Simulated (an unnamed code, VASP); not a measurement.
# One calculation of CdS, two programs

```
CELL_PARAMETERS angstrom
0.00000 2.91650 3.00400
2.91650 0.00000 3.00400
2.91650 2.91650 0.00000
ATOMIC_POSITIONS crystal
Cd 0.00000 0.00000 0.00000
S 0.25000 0.25000 0.25000
```

Change from the starting cell: z stretched by +3 %, ions relaxed.

Alike in both runs: functional PBE; k mesh 13 × 13 × 13; occupations fermi-dirac, width 0.02 eV; no spin polarisation.

The unnamed code relaxed the structure, and its values are those at the end. VASP's run is a single point on that final structure, the one shown.

|  | VASP | unnamed code |
| --- | --- | --- |
| version | VASP 6.6.1 | unnamed code |
| potentials or method | VASP PAW PBE potentials, release 64 (Cd_sv_GW, S) | plane-wave PAW, scalar-relativistic |
| plane-wave cutoff (eV) | 630 | 420 |
| valence electrons in the cell | 26 | 26 |

VASP gave:

```
gap on the k mesh at the Fermi level (eV) : 1.05
pressure (GPa)                            : 0.9
```

Task: Estimate the unnamed code's values.

Result: gap on the k mesh at the Fermi level (eV): 1.05; pressure (GPa): 1.0.

The unnamed code's warnings: stress scf threshold loose.

Time and hardware:

- unnamed code: 12 s of wall time on 1 thread of an Intel Xeon Platinum 8375C (Ice Lake), started by `dft run input.yaml --threads 1 --pin off --max-ram 3072MiB --backend cpu --events-out ev --progress --plain --runs-dir out`.

Each time is that of a single run on a shared host, so it is rough. The unnamed code's time covers its whole relaxation. The unnamed code was a development build.
